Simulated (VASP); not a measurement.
Here is a VASP 6.6.1 calculation.

File INCAR:

```
SYSTEM = YMn3
PREC     = Accurate       ! precision mode
ENCUT    = 520            ! plane-wave cutoff, eV
EDIFF    = 1E-7           ! SCF threshold, eV
ISMEAR   = 0              ! smearing method
SIGMA    = 0.05           ! smearing width, eV
LREAL    = .FALSE.        ! projectors in reciprocal space
LASPH    = .TRUE.         ! aspherical terms in the spheres
NELM     = 150            ! most SCF steps
ALGO     = Fast           ! electronic algorithm
ISIF     = 2              ! what is computed and relaxed
LWAVE    = .FALSE.        ! write WAVECAR
LCHARG   = .FALSE.        ! write CHGCAR
ISPIN    = 2              ! spin polarisation
MAGMOM   = 0 3.72 3.72 3.72 ! initial moments
LORBIT   = 11             ! projections on sites
LMAXMIX  = 4              ! l up to which the mixer works
GGA      = PE             ! functional
NBANDS   = 37             ! bands
```

Contents of KPOINTS:

```
regular mesh
0
G
  8 8 8
  0 0 0
```

File POSCAR:

```
YMn3
1.0
    4.2394847800      0.0000000000      0.0000000000
    0.0000000000      4.2394847800      0.0000000000
    0.0000000000      0.0000000000      4.2394847800
Y Mn
1 3
Direct
    0.0000000000      0.0000000000      0.0000000000
    0.0000000000      0.5000000000      0.5000000000
    0.5000000000      0.5000000000      0.0000000000
    0.5000000000      0.0000000000      0.5000000000
```

Potentials or basis: VASP PAW PBE potentials, release 64 (Y_sv, Mn_pv).

Run with:

```console
$ cat potpaw_PBE.64/Y_sv/POTCAR potpaw_PBE.64/Mn_pv/POTCAR > POTCAR
$ mpirun -np 1 vasp_std > vasp.out
```

**Question.** What does it give for the pressure?

**Answer.** -6.7 GPa.

**Question.** What does it give for the site moments?

**Answer.** Y -0.34; Mn +3.34 μB.

**Question.** Predict the net moment.

**Answer.** 9.87 μB per cell.

Caveat: the cell stands under tension.

Time and hardware: the PBE single point behind this (4 atoms in its input) took 3.5 min (wall time) on one MPI rank of Intel Xeon Platinum 8259CL (Skylake/Cascade Lake). The host was shared, so the time is rough.
